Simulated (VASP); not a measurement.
# BeTe3 (P1) in VASP: single point with PBE

Aim: the single point of BeTe3 with PBE.

Everything below comes from runs of VASP 6.6.1. Logs are shortened: lines on timing, memory, paths and dates and some standing lists are left out, and cuts for length are marked.

## (1) The cell of the first run

The typed cell holds 8 atoms: a = 5.697 Å, b = 5.746 Å, c = 8.206 Å, α = 80.30°, β = 87.75°, γ = 89.99°.

## (2) Single point, PBE

Contents of INCAR:

```
  PREC = Accurate
  ENCUT = 600
  EDIFF = 1E-6
  ISMEAR = 0
  SIGMA = 0.01
  LREAL = F
  LASPH = T
  NELM = 120
  ALGO = Normal
  ISIF = 2
  LWAVE = F
  LCHARG = F
  GGA = PE
  NBANDS = 30
  GGA_COMPAT = F
```

Contents of KPOINTS:

```
Automatic mesh
0
Gamma
  6 6 6
```

Contents of POSCAR:

```
BeTe3
1.0
    5.6971667919     -0.0006554977      0.0043238472
    0.0011668478      5.7457373300      0.0024612202
    0.3159624444      1.3795544940      8.0832638324
Be Te
2 6
Direct
    0.9932397085      0.9999466506      0.0005177510
    0.4905307934      0.4972040356      0.9995045745
    0.2308708443      0.7701216016      0.8302390470
    0.7821489188      0.3179218842      0.8305247918
    0.7084760527      0.7311083204      0.1694693862
    0.2614928351      0.1792807544      0.1724322972
    0.9927277014      0.4267208169      0.3780019680
    0.5405131461      0.0776959363      0.6193101842
```

Potentials or basis: VASP PAW PBE potentials, release 64 (Be, Te).

Run with:

```sh
> cat potpaw_PBE.64/Be/POTCAR potpaw_PBE.64/Te/POTCAR > POTCAR
> mpirun -np 1 vasp_std > vasp.out
```

OUTCAR:

```text
PREC = Accurate
   ENCUT = 600
   EDIFF = 1E-6
   ISMEAR = 0
   LREAL = F
   LASPH = T
   NELM = 120
   ISIF = 2
   GGA = PE

 ion  position               nearest neighbor table
   1  0.993  1.000  0.001-   4 2.45   3 2.45   5 2.46   6 2.46
   2  0.491  0.497  1.000-   3 2.45   6 2.46   4 2.46   5 2.46
   3  0.231  0.770  0.830-   1 2.45   2 2.45   8 2.82   4 3.64
   4  0.782  0.318  0.831-   1 2.45   2 2.46   8 2.79   3 3.64
   5  0.708  0.731  0.169-   1 2.46   2 2.46   7 2.80   6 3.62
   6  0.261  0.179  0.172-   2 2.46   1 2.46   7 2.80   5 3.62
   7  0.993  0.427  0.378-   6 2.80   5 2.80   8 3.58
   8  0.541  0.078  0.619-   4 2.79   3 2.82   7 3.58

  LATTYP: Found a triclinic cell.
 ALAT       =     8.2062267244
 B/A-ratio  =     0.7001680759
 C/A-ratio  =     0.6942494598
 COS(alpha) =     0.0000883489
 COS(beta)  =     0.0392309890
 COS(gamma) =     0.1685404345

  Lattice vectors:

 A1 = (  -0.3159624444,  -1.3795544940,  -8.0832638324)
 A2 = (  -0.0011668478,  -5.7457373300,  -0.0024612202)
 A3 = (  -5.6971667919,   0.0006554977,  -0.0043238472)

Analysis of symmetry for initial positions (statically):
=====================================================================
 Subroutine PRICEL returns:
 Original cell was already a primitive cell.

 Routine SETGRP: Setting up the symmetry group for a
 triclinic supercell.

 Subroutine GETGRP returns: Found  1 space group operations
 (whereof  1 operations were pure point group operations)
 out of a pool of  2 trial point group operations.

The static configuration has the point symmetry C_1 .

Analysis of symmetry for dynamics (positions and initial velocities):
=====================================================================
 Subroutine PRICEL returns:
 Original cell was already a primitive cell.

 Routine SETGRP: Setting up the symmetry group for a
 triclinic supercell.

 Subroutine GETGRP returns: Found  1 space group operations
 (whereof  1 operations were pure point group operations)
 out of a pool of  2 trial point group operations.

The dynamic configuration has the point symmetry C_1 .

 Subroutine INISYM returns: Found  1 space group operations
 (whereof  1 operations are pure point group operations),
 and found     1 'primitive' translations

[... 107 lines left out ...]
   LREAL  =      F    real-space projection
   EDIFFG = 0.1E-04   stopping-criterion for IOM
   NSW    =      0    number of steps for IOM
   IBRION =     -1    ionic relax: 0-MD 1-quasi-New 2-CG
   NFREE  =      0    steps in history (QN), initial steepest desc. (CG)
   ISIF   =      2    stress and relaxation
   ISYM   =      2    0-nonsym 1-usesym 2-fastsym
   POTIM  = 0.5000    time-step for ionic-motion
   TEBEG  =    0.0;   TEEND  =   0.0 temperature during run
   PSTRESS=    0.0 pullay stress
   NELECT =      40.0000    total number of electrons
   NUPDOWN=      -1.0000    fix difference up-down
   EMIN   =  10.00;   EMAX   =-10.00  energy-range for DOS
   EFERMI =   0.00;   METHOD = LEGACY
   ISMEAR =     0;   SIGMA  =   0.01  broadening in eV -4-tet -1-fermi 0-gaus
   EFERMI_NEDOS =   21; number of points for ismear=-14 and -15
   IALGO  =     38    algorithm
   IMIX   =      4    mixing-type and parameters
     AMIX     =   0.40;   BMIX     =  1.00
     AMIX_MAG =   1.60;   BMIX_MAG =  1.00
  volume/ion in A,a.u.               =      33.07       223.18
  Fermi-wavevector in a.u.,A,eV,Ry     =   0.872126  1.648079 10.348641  0.760604
  Thomas-Fermi vector in A             =   1.991331
   LORBIT       =      0    0 simple, 1 ext, 2 COOP (PROOUT), +10 PAW based schemes
   GGA     = PE    functional components
   LHFCALC =     F    Hartree Fock is set to
   AEXX    =    0.0000 exact exchange contribution
   IVDW    =     0    specifies the selected vdW correction
   LEPSILON=     F    determine dielectric tensor
   LRPA    =     F    only Hartree local field effects (RPA)
 non-spin polarized calculation
 Gauss-broadening in eV      SIGMA  =   0.01
  energy-cutoff  :      600.00
  volume of cell :      264.57
 maximum number of plane-waves:      8866
 NGX is ok and might be reduce to    48

 number of electron      39.9999999 magnetization

 Free energy of the ion-electron system (eV)
  ---------------------------------------------------
  ext. energy  EPLUGINS =         0.00000000
  ---------------------------------------------------
  free energy    TOTEN  =       -27.20994433 eV

  energy without entropy =      -27.20994433  energy(sigma->0) =      -27.20994433

 E-fermi :   3.8170     XC(G=0):  -8.2296

 val. band max:        3.7501252538   @ k =   0.5000   0.5000   0.0000
 cond. band min:       3.9481386194   @ k =   0.0000  -0.0000   0.5000
 fundamental gap:      0.1980133656
 Fermi energy:         3.8170385558

 k-point     1 :       0.0000    0.0000    0.0000
  band No.  band energies     occupation
      1      -8.8518      2.00000
      2      -8.0897      2.00000
      3      -6.8163      2.00000
      4      -6.7508      2.00000
      5      -6.3590      2.00000
      6      -5.5244      2.00000
[... 781 lines left out ...]
     29       8.9720      0.00000
     30       9.0479      0.00000

 [... further k-points ...]

------------------------ aborting loop because EDIFF is reached ----------------------------------------

  FORCE on cell =-STRESS in cart. coord.  units (eV):
  Direction    XX          YY          ZZ          XY          YZ          ZX
  --------------------------------------------------------------------------------------
  -------------------------------------------------------------------------------------
  Total        0.0972168      0.0922690      0.1097823      0.0025624      0.0188312      0.0246383
  in kB        0.5887150      0.5587529      0.6648078      0.0155172      0.1140359      0.1492017
  external PRESSURE =       0.6040919 kB  Pullay stress =       0.0000000 kB

 VOLUME and BASIS-vectors are now :
 -----------------------------------------------------------------------------
  energy-cutoff  :      600.00
  volume of cell :      264.57
      direct lattice vectors                 reciprocal lattice vectors
     5.697166792 -0.000655498  0.004323847     0.175531042 -0.000032710 -0.006855658
     0.001166848  5.745737330  0.002461220     0.000042572  0.174054783 -0.029707246
     0.315962444  1.379554494  8.083263832    -0.000093907 -0.000052979  0.123725116

 POSITION                                       TOTAL-FORCE (eV/Angst)
 -----------------------------------------------------------------------------------
      5.65998      5.74549      0.01094        -0.000774      0.001954      0.001534
      3.11102      4.23535      8.08260         0.000494     -0.002428      0.001640
      1.57853      5.57013      6.71393        -0.006143     -0.004483     -0.004720
      4.71882      2.97194      6.71752         0.007037      0.008593     -0.001058
      4.09071      4.43408      1.37473        -0.011435      0.009563      0.003610
      1.54446      1.26781      1.39539         0.012487     -0.014200      0.002711
      5.77567      2.97265      3.06083        -0.002485      0.002928      0.015597
      3.27516      1.30044      5.00858         0.000818     -0.001926     -0.019313
 -----------------------------------------------------------------------------------
    total drift:                               -0.000027     -0.000361     -0.000115

  FREE ENERGIE OF THE ION-ELECTRON SYSTEM (eV)
  ---------------------------------------------------
  free  energy   TOTEN  =       -27.2099443305 eV

  energy  without entropy=      -27.2099443305  energy(sigma->0) =      -27.20994433
```

stdout:

```text
POSCAR found type information on POSCAR BeTe
 POSCAR found :  2 types and       8 ions
 scaLAPACK will be used
 LDA part: xc-table for (Slater+PW92), standard interpolation
 POSCAR, INCAR and KPOINTS ok, starting setup
 FFT: planning ... GRIDC
 FFT: planning ... GRID_SOFT
 FFT: planning ... GRID
 WAVECAR not read
 entering main loop
```

Wall time 18 min (1 thread of Intel Xeon 8259CL, shared host); peak memory 0.99 GiB.

What came out:

| Property | Result |
| --- | --- |
| Free energy | -27.2099 eV |
| Pressure | 0.1 GPa |
| Largest force | 0.019 eV/Å |
| Band gap on the k mesh | 0.20 eV (least direct gap 0.30 eV) |

Forces on the atoms (eV/Å):
```
Be  -0.001  0.002  0.002
Be   0.000 -0.002  0.002
Te  -0.006 -0.004 -0.005
Te   0.007  0.009 -0.001
Te  -0.011  0.010  0.004
Te   0.012 -0.014  0.003
Te  -0.002  0.003  0.016
Te   0.001 -0.002 -0.019
```

Caveat: spin-orbit coupling is left out, which moves the levels of the heavy elements.
